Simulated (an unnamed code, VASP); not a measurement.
# One calculation of SnTe3, two programs

```
Sn Te
1.0
     5.04689    0.00000    0.00000
    -2.52345    4.37074    0.00000
     0.00000    0.00000    6.20771
Sn Te
1 3
Cartesian
  0.0000 0.0000 5.9832
  2.7163 0.0000 1.6705
  -1.3581 2.3523 1.6705
  1.1653 2.0184 1.6705
```

Alike in both runs: task relaxation of cell and atoms; functional PBE; k mesh 6 × 6 × 4; occupations gaussian, width 0.1 eV; no spin polarisation.

|  | VASP | unnamed code |
| --- | --- | --- |
| version | VASP 6.6.1 | unnamed code |
| potentials or method | VASP PAW PBE potentials, release 64 (Sn_d, Te), cutoff 600 eV | scalar-relativistic, plane waves, PAW |
| valence electrons in the cell | 32 | 62 |

The unnamed code gave:

* gap on the k mesh at the Fermi level, each at its own relaxed structure (eV): none
* relaxed volume (Å³/atom): 34.44
* relaxed length of the cell vector where the two differ most (Å): 4.409

Task: What did VASP give for the same quantities?

Result: gap on the k mesh at the Fermi level, each at its own relaxed structure (eV): none; relaxed volume (Å³/atom): 34.53; relaxed length of the cell vector where the two differ most (Å): 4.439.

A gap of «none» marks a metal or a gap that the smearing closes. VASP's potentials hold 32 valence electrons a cell and the unnamed code's 62, so a difference there can come from the potentials and not from the codes.

Neither program's run includes spin-orbit coupling.

Cost of the runs:

|  | VASP | unnamed code |
| --- | --- | --- |
| wall time | not given | 102 s |
| run on | 1 core | 1 thread |
| processor | Intel Xeon 8259CL | Intel Xeon 6975P-C (Granite Rapids) |
| launch command | `mpirun -np 1 vasp_std > vasp.out` | `dft run input.yaml --threads 1 --pin off --max-ram 2560MiB --backend cpu --events-out ev --progress --plain --runs-dir out` |

Each time is that of a single run on a shared host, so it is rough. The unnamed code's time covers its whole relaxation, of 20 steps. The unnamed code was a development build.
